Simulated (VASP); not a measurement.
# BaS (Fm-3m) in VASP: elastic constants with PBEsol

Aim: the elastic constants of BaS with PBEsol.

Program: VASP 6.6.1. These are calculated values, not measurements. Logs are shortened: lines on timing, memory, paths and dates and some standing lists are left out, and cuts for length are marked.

## (1) The cell of the first run

Symmetry: Fm-3m, No. 225, cubic system. Conventional cell: a = 6.333 Å, b = 6.333 Å, c = 6.333 Å, α = 90.00°, β = 90.00°, γ = 90.00°. Ba (site symmetry m-3m) has 6 S at 3.17 Å within 4.2 Å. S (site symmetry m-3m) has 6 Ba at 3.17 Å within 4.2 Å.

## (2) Elastic constants, PBEsol

Input file INCAR:

```
ALGO = Normal
EDIFF = 1E-8
ENCUT = 600
GGA = PS
IBRION = 6
ISIF = 3
ISMEAR = 0
LASPH = T
LCHARG = F
LREAL = F
LWAVE = F
NELM = 80
NFREE = 2
NSW = 1
POTIM = 0.015
PREC = Accurate
SIGMA = 0.01
```

Input file KPOINTS:

```
k-points
0
Gamma
  8 8 8
```

Input file POSCAR:

```
BaS
1.0
    0.0000000000      3.1662959514      3.1662959514
    3.1662959514      0.0000000000      3.1662959514
    3.1662959514      3.1662959514      0.0000000000
Ba S
1 1
Direct
    0.0000000000      0.0000000000      0.0000000000
    0.5000000000      0.5000000000      0.5000000000
```

Potentials or basis: VASP PAW PBE potentials, release 64 (Ba_sv, S).

On the command line:

```console
cat potpaw_PBE.64/Ba_sv/POTCAR potpaw_PBE.64/S/POTCAR > POTCAR
mpirun -np 1 vasp_std > vasp.out
```

OUTCAR:

```text
EDIFF = 1E-8
   ENCUT = 600
   GGA = PS
   IBRION = 6
   ISIF = 3
   ISMEAR = 0
   LASPH = T
   LREAL = F
   NELM = 80
   NFREE = 2
   NSW = 1
   POTIM = 0.015
   PREC = Accurate

 ion  position               nearest neighbor table
   1  0.000  0.000  0.000-   2 3.17   2 3.17   2 3.17   2 3.17   2 3.17   2 3.17
   2  0.500  0.500  0.500-   1 3.17   1 3.17   1 3.17   1 3.17   1 3.17   1 3.17

  LATTYP: Found a face centered cubic cell.
 ALAT       =     6.3325919028

  Lattice vectors:

 A1 = (   0.0000000000,   3.1662959514,   3.1662959514)
 A2 = (   3.1662959514,   0.0000000000,   3.1662959514)
 A3 = (   3.1662959514,   3.1662959514,   0.0000000000)

Analysis of symmetry for initial positions (statically):
=====================================================================
 Subroutine PRICEL returns:
 Original cell was already a primitive cell.

 Routine SETGRP: Setting up the symmetry group for a
 face centered cubic supercell.

 Subroutine GETGRP returns: Found 48 space group operations
 (whereof 48 operations were pure point group operations)
 out of a pool of 48 trial point group operations.

The static configuration has the point symmetry O_h .

Analysis of symmetry for dynamics (positions and initial velocities):
=====================================================================
 Subroutine PRICEL returns:
 Original cell was already a primitive cell.

 Routine SETGRP: Setting up the symmetry group for a
 face centered cubic supercell.

 Subroutine GETGRP returns: Found 48 space group operations
 (whereof 48 operations were pure point group operations)
 out of a pool of 48 trial point group operations.

The dynamic configuration has the point symmetry O_h .

 Subroutine INISYM returns: Found 48 space group operations
 (whereof 48 operations are pure point group operations),
 and found     1 'primitive' translations

----------------------------------------------------------------------------------------

                                     Primitive cell

  volume of cell :      63.4870

  direct lattice vectors                    reciprocal lattice vectors
     0.000000000  3.166295951  3.166295951    -0.157913223  0.157913223  0.157913223
     3.166295951  0.000000000  3.166295951     0.157913223 -0.157913223  0.157913223
     3.166295951  3.166295951  0.000000000     0.157913223  0.157913223 -0.157913223

  length of vectors
     4.477818677  4.477818677  4.477818677     0.273513726  0.273513726  0.273513726

  position of ions in fractional coordinates (direct lattice)
     0.000000000  0.000000000  0.000000000
     0.500000000  0.500000000  0.500000000

  ion indices of the primitive-cell ions
   primitive index   ion index
                 1           1
                 2           2

----------------------------------------------------------------------------------------

 KPOINTS: k-points

Automatic generation of k-mesh.
 Grid dimensions read from file:
 generate k-points for:    8    8    8

 Generating k-lattice:

  Cartesian coordinates                     Fractional coordinates (reciprocal lattice)
    -0.019739153  0.019739153  0.019739153     0.125000000  0.000000000  0.000000000
     0.019739153 -0.019739153  0.019739153     0.000000000  0.125000000  0.000000000
     0.019739153  0.019739153 -0.019739153     0.000000000  0.000000000  0.125000000

  Length of vectors
     0.034189216  0.034189216  0.034189216

  Shift w.r.t. Gamma in fractional coordinates (k-lattice)
[... 104 lines left out ...]

  FORCE on cell =-STRESS in cart. coord.  units (eV):
  Direction    XX          YY          ZZ          XY          YZ          ZX
  --------------------------------------------------------------------------------------
  -------------------------------------------------------------------------------------
  Total        0.2684367      0.2684367      0.2684367      0.0000000      0.0000000     -0.0000000
  in kB        6.7743559      6.7743559      6.7743559      0.0000000      0.0000000     -0.0000000
  external PRESSURE =       6.7743559 kB  Pullay stress =       0.0000000 kB
[... 89 lines left out ...]
  FREE ENERGIE OF THE ION-ELECTRON SYSTEM (eV)
  ---------------------------------------------------
  free  energy   TOTEN  =       -10.7081552517 eV

  energy  without entropy=      -10.7081552517  energy(sigma->0) =      -10.70815525

 E-fermi :   1.7043     XC(G=0):  -8.9950

 val. band max:        1.6025423677   @ k =   0.0000   0.0000   0.0000
 cond. band min:       3.4571975121   @ k =   0.5000   0.5000   0.0000
 fundamental gap:      1.8546551444
 Fermi energy:         1.7043450449

 k-point     1 :       0.0000    0.0000    0.0000
  band No.  band energies     occupation
      1     -24.3498      2.00000
      2      -9.3919      2.00000
      3      -9.3851      2.00000
      4      -9.3851      2.00000
      5      -8.8569      2.00000
      6       1.5416      2.00000
      7       1.5416      2.00000
      8       1.6025      2.00000
      9       5.1580      0.00000
     10       5.3058      0.00000
     11       5.3058      0.00000
     12       5.4185      0.00000
[... 333 lines left out ...]
      1     -24.2846      2.00000
      2     -10.5113      2.00000
      3      -9.6224      2.00000
      4      -9.5124      2.00000
      5      -7.7500      2.00000
      6      -0.0224      2.00000
      7       0.6394      2.00000
      8       0.7417      2.00000
      9       6.1752      0.00000
     10       6.3881      0.00000
     11       8.3612      0.00000
     12       8.6464      0.00000

 [... further k-points ...]

[... ionic steps 4 to 14 ...]

--------------------------------------- Ionic step       15  -------------------------------------------

 number of electron      15.9999999 magnetization

------------------------ aborting loop because EDIFF is reached ----------------------------------------
[... 67 lines left out ...]
--------------------------------------- Ionic step       17  -------------------------------------------

 number of electron      16.0000000 magnetization

 Free energy of the ion-electron system (eV)
  ---------------------------------------------------
  ext. energy  EPLUGINS =         0.00000000
  ---------------------------------------------------
  free energy    TOTEN  =       -10.71728239 eV

  energy without entropy =      -10.71728239  energy(sigma->0) =      -10.71728239

 E-fermi :   1.5776     XC(G=0):  -8.9316

 val. band max:        1.4786049974   @ k =   0.0000   0.0000   0.0000
 cond. band min:       3.4127413527   @ k =   0.0000   0.5000   0.5000
 fundamental gap:      1.9341363552
 Fermi energy:         1.5775786809

 k-point     1 :       0.0000    0.0000    0.0000
  band No.  band energies     occupation
      1     -24.4772      2.00000
      2      -9.5172      2.00000
      3      -9.5166      2.00000
      4      -9.5166      2.00000
      5      -8.9140      2.00000
      6       1.4785      2.00000
      7       1.4785      2.00000
      8       1.4786      2.00000
      9       5.0133      0.00000
     10       5.2626      0.00000
     11       5.2631      0.00000
     12       5.2631      0.00000
[... 374 lines left out ...]
  FREE ENERGIE OF THE ION-ELECTRON SYSTEM (eV)
  ---------------------------------------------------
  free  energy   TOTEN  =       -10.7172823862 eV

  energy  without entropy=      -10.7172823862  energy(sigma->0) =      -10.71728239

 INTERNAL STRAIN TENSORS FROM STRAINED CELLS
 ============================================

 INTERNAL STRAIN TENSOR FOR ION    1 for displacements in x,y,z  (eV/Angst):
          X           Y           Z          XY          YZ          ZX
  --------------------------------------------------------------------------------
  x    -0.00000    -0.00000     0.00000     0.00000     0.00000     0.00000
  y    -0.00000     0.00000    -0.00000     0.00000     0.00000    -0.00000
  z     0.00000     0.00000     0.00000    -0.00000     0.00000     0.00000

 INTERNAL STRAIN TENSORS FROM DISPLACED ATOMS
 ============================================

 INTERNAL STRAIN TENSOR FOR ION    1 for displacements in x,y,z  (eV/Angst):
          X           Y           Z          XY          YZ          ZX
  --------------------------------------------------------------------------------
  x     0.00000     0.00000     0.00000     0.00000     0.00000     0.00000
  y     0.00000     0.00000     0.00000     0.00000     0.00000     0.00000
  z     0.00000     0.00000     0.00000     0.00000     0.00000     0.00000

 INTERNAL STRAIN TENSOR FOR ION    2 for displacements in x,y,z  (eV/Angst):
          X           Y           Z          XY          YZ          ZX
  --------------------------------------------------------------------------------
  x     0.00000     0.00000     0.00000     0.00000     0.00000     0.00000
  y     0.00000     0.00000     0.00000     0.00000     0.00000     0.00000
  z     0.00000     0.00000     0.00000     0.00000     0.00000     0.00000

 Eigenvectors and eigenvalues of the dynamical matrix
 ----------------------------------------------------

   1 f  =    4.552504 THz    28.604227 2PiTHz  151.855193 cm-1    18.827636 meV
             X         Y         Z           dx          dy          dz
      0.000000  0.000000  0.000000    -0.435166    0.000000    0.000000
      3.166296  3.166296  3.166296     0.900350    0.000000    0.000000
[... 21 lines left out ...]
   6 f/i=    0.000405 THz     0.002548 2PiTHz    0.013525 cm-1     0.001677 meV
             X         Y         Z           dx          dy          dz
      0.000000  0.000000  0.000000    -0.900350    0.000000    0.000000
      3.166296  3.166296  3.166296    -0.435166    0.000000    0.000000

--------------------------------------------------------------------------------------------------------

 ELASTIC MODULI CONTR FROM IONIC RELAXATION (kBar)
 Direction    XX          YY          ZZ          XY          YZ          ZX
 --------------------------------------------------------------------------------
 XX           0.0000      0.0000      0.0000      0.0000      0.0000      0.0000
 YY           0.0000      0.0000      0.0000      0.0000      0.0000      0.0000
 ZZ           0.0000      0.0000      0.0000      0.0000      0.0000      0.0000
 XY           0.0000      0.0000      0.0000      0.0000      0.0000      0.0000
 YZ           0.0000      0.0000      0.0000      0.0000      0.0000      0.0000
 ZX           0.0000      0.0000      0.0000      0.0000      0.0000      0.0000
 --------------------------------------------------------------------------------

 TOTAL ELASTIC MODULI (kBar)
 Direction    XX          YY          ZZ          XY          YZ          ZX
 --------------------------------------------------------------------------------
 XX        1120.6088    167.0592    167.0592     -0.0000      0.0000     -0.0000
 YY         167.0592   1120.6088    167.0592      0.0000      0.0000     -0.0000
 ZZ         167.0592    167.0592   1120.6088      0.0000     -0.0000      0.0000
 XY          -0.0000      0.0000      0.0000    182.8646      0.0000      0.0000
 YZ           0.0000      0.0000     -0.0000      0.0000    182.8646      0.0000
 ZX          -0.0000     -0.0000      0.0000      0.0000      0.0000    182.8646
 --------------------------------------------------------------------------------
```

It took 14 min on 1 thread of Intel Xeon 6975P-C, shared host; peak memory 0.39 GiB.

Results:

```yaml
Elastic_constants_C11_C12_C44: 113, 17, 18 GPa
Voigt_bulk_modulus: 49 GPa
Highest_phonon_frequency_at_Γ_LO-TO_splitting_left_out: 152 cm⁻¹
```

Phonon frequencies in cm⁻¹ (negative: imaginary):
| q point | frequencies |
| --- | --- |
| (0.000, 0.000, 0.000) | 0 0 0 152 152 152 |

Elastic tensor in Voigt notation (GPa, in the Cartesian axes of the cell as first typed):
```
113  17  17   0   0   0
 17 113  17   0   0   0
 17  17 113   0   0   0
  0   0   0  18   0   0
  0   0   0   0  18   0
  0   0   0   0   0  18
```

Clamped-ion elastic tensor (GPa):
```
113  17  17   0   0   0
 17 113  17   0   0   0
 17  17 113   0   0   0
  0   0   0  18   0   0
  0   0   0   0  18   0
  0   0   0   0   0  18
```

On the elastic constants: the cell is under a pressure of 0.68 GPa, the mean of the first three numbers on the first "in kB" line of OUTCAR. By the convention of its IBRION = 6 tables, VASP leaves the pressure out of the nine constants of the upper-left block (C11, C12, …, C33). The slopes of stress against strain, which give the moduli and decide stability, include it. So 0.68 GPa was added to those nine, and the others, such as C44, are unchanged. That makes C11 113 GPa in place of 112, and the Voigt bulk modulus 49 GPa in place of 48. The table in the OUTCAR excerpt is as VASP printed it.

Caveat: the PAW data sets were made with another functional, which shifts forces and pressure a little; spin-orbit coupling is left out, which moves the levels of the heavy elements.
